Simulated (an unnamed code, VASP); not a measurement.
K3Pb: VASP beside the unnamed code

```
CELL_PARAMETERS angstrom
0.00000 4.52151 4.52151
4.52151 0.00000 4.52151
4.52151 4.52151 0.00000
ATOMIC_POSITIONS crystal
K 0.25000 0.25000 0.25000
K 0.50000 0.50000 0.50000
K 0.75000 0.75000 0.75000
Pb 0.00000 0.00000 0.00000
```

Alike in both runs: functional PBE; k mesh 4 × 4 × 4; occupations gaussian, width 0.1 eV; no spin polarisation.

The unnamed code relaxed the structure, and its values are those at the end. VASP's run is a single point on that final structure, the one shown.

|  | VASP | unnamed code |
| --- | --- | --- |
| version | VASP 6.6.1 | unnamed code |
| potentials or method | VASP PAW PBE potentials, release 64 (K_sv, Pb_d) | scalar-relativistic, plane waves, PAW |
| plane-wave cutoff (eV) | 520 | 420 |
| valence electrons in the cell | 41 | 41 |

```tsv
	VASP	unnamed code	unnamed code less VASP
gap on the k mesh at the Fermi level (eV)	none	none	-
pressure (GPa)	0.0	0.0	+0.05
```

A gap of «none» marks a metal or a gap that the smearing closes.

Neither program's run includes spin-orbit coupling.

How long it took:

|  | VASP | unnamed code |
| --- | --- | --- |
| wall time | not given | 4.3 s |
| run on | 1 core | 1 thread |
| processor | virtual AMD Turin | AMD EPYC 9R45 (Zen 5) |
| launch command | `mpirun -np 1 vasp_std > vasp.out` | `dft run input.yaml --threads 1 --pin off --max-ram 2048MiB --backend cpu --events-out ev --progress --plain --runs-dir out` |

Each run was timed once on a host shared with other jobs, which can slow it. The unnamed code's time covers its whole relaxation, of 4 steps. The unnamed code was a development build.
